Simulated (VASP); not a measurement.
Sc3GeB: single point with r2SCAN

Crystal: Sc3GeB.

```
Sc Ge B
1.0
     4.49952   -0.09024    0.02414
    -0.09024    4.38255   -0.09043
     0.02414   -0.09043    4.46199
Sc Ge B
3 1 1
Direct
  0.99123 0.47833 0.47420
  0.51522 0.00882 0.48514
  0.47707 0.50447 0.03782
  0.00729 0.96544 0.98715
  0.50513 0.52233 0.50553
```

```yaml
Program: VASP 6.6.1
Task: single point
Functional: r2SCAN
Potentials_or_basis: VASP PAW PBE potentials, release 64 (Sc_sv, Ge_d, B)
Cutoff: 520 eV
k_mesh: 4 × 4 × 4, shifted
Occupations: fermi-dirac, width 0.0335 eV
Spin: no spin polarisation
```

```
Pressure                                              : 9.8 GPa
Largest force                                         : 3.297 eV/Å
Band gap on the k mesh                                : 0.07 eV
Valence electrons inside the program's atomic spheres : Sc 9.55, 9.62 (each value once); Ge 12.32; B 2.05
```

Forces in eV/Å, atoms in the order of the input:
```
Sc   0.625  0.572  1.023
Sc  -0.416  0.115  0.893
Sc   0.290 -0.034 -3.284
Ge  -0.086  0.522  0.238
B   -0.413 -1.175  1.130
```

Stress tensor (GPa, compression positive):
```
 6.51  2.74 -0.65
 2.74 12.77  2.41
-0.65  2.41  9.97
```

Levels at points of the mesh, in eV from the valence-band top:
| k point | band 23 | band 24 | band 25 | band 26 | band 27 | band 28 |
| --- | --- | --- | --- | --- | --- | --- |
| (0.12, 0.12, 0.00) | -0.44 | -0.24 | -0.12 | 0.16 | 0.39 | 1.39 |

Run time: 4.6 min on 1 thread of Intel(R) Xeon(R) Platinum 8488C (Sapphire Rapids) (shared host), peak memory 0.27 GiB.

Caveat: the cell stands under pressure; the PAW data sets were made with another functional, which shifts forces and pressure a little; a shifted mesh leaves out Γ, where band edges can lie. A k mesh can miss the band edges.
